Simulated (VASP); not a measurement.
Set up this calculation in VASP 6.6.1, as the native input.

* Task: electric field gradients
* Functional: LDA
* Potentials or basis: VASP PAW LDA potentials, release 64 (Sn_d)
* Cutoff: 520 eV
* k mesh: 15 × 15 × 15
* Occupations: fermi-dirac, width 0.05 eV
* Spin: no spin polarisation
* Dipole correction: no
* Further INCAR settings: ALGO = Normal; EDIFF = 1e-08; NBANDS = 21

The structure of Sn lies in POSCAR:

```
Sn
1.0
   -2.9383825000      2.9224760000      1.5906500000
    2.9224760000     -2.9383825000      1.5906500000
    2.9092240000      2.9092240000     -1.6198085000
Sn
2
Direct
    0.0000000000      0.0000000000      0.0000000000
    0.7500000000      0.2500000000      0.5000000000
```

This cell differs from its parent crystal: equal xy, yz and zx shear strains of -1 %.

The input as run:

INCAR

```
  ALGO = Normal
  EDIFF = 1E-8
  ENCUT = 520
  GGA = CA
  ISIF = 2
  ISMEAR = -1
  KPAR = 2
  LASPH = True
  LCHARG = False
  LEFG = True
  LREAL = False
  LWAVE = False
  NBANDS = 21
  NELM = 100
  PREC = Accurate
  SIGMA = 0.05
```

KPOINTS

```
k-points
0
Gamma
  15 15 15
```

Potentials or basis: VASP PAW LDA potentials, release 64 (Sn_d).

Command:

```bash
$ cat potpaw_LDA.64/Sn_d/POTCAR > POTCAR
$ mpirun -np 2 vasp_std > vasp.out
```

It gave:

- Pressure: -1.8 GPa
- Largest force: 0.028 eV/Å
- Band gap on the k mesh: zero (bands 14 and 15 overlap by 4.31 eV)
- Largest electric field gradient by atom: Sn +45.2 V/Å²

Caveat: the cell differs from its parent crystal (equal xy, yz and zx shear strains of -1 %); without QUAD_EFG the Cq values of the log hold for a quadrupole moment of 1 mb, not for the nuclei; spin-orbit coupling is left out, which moves the levels of the heavy elements.

Wall time 4.4 min on 2 MPI ranks on AMD EPYC 9R45 96-Core Processor (Zen 5) (shared host), peak memory 0.79 GiB a rank.
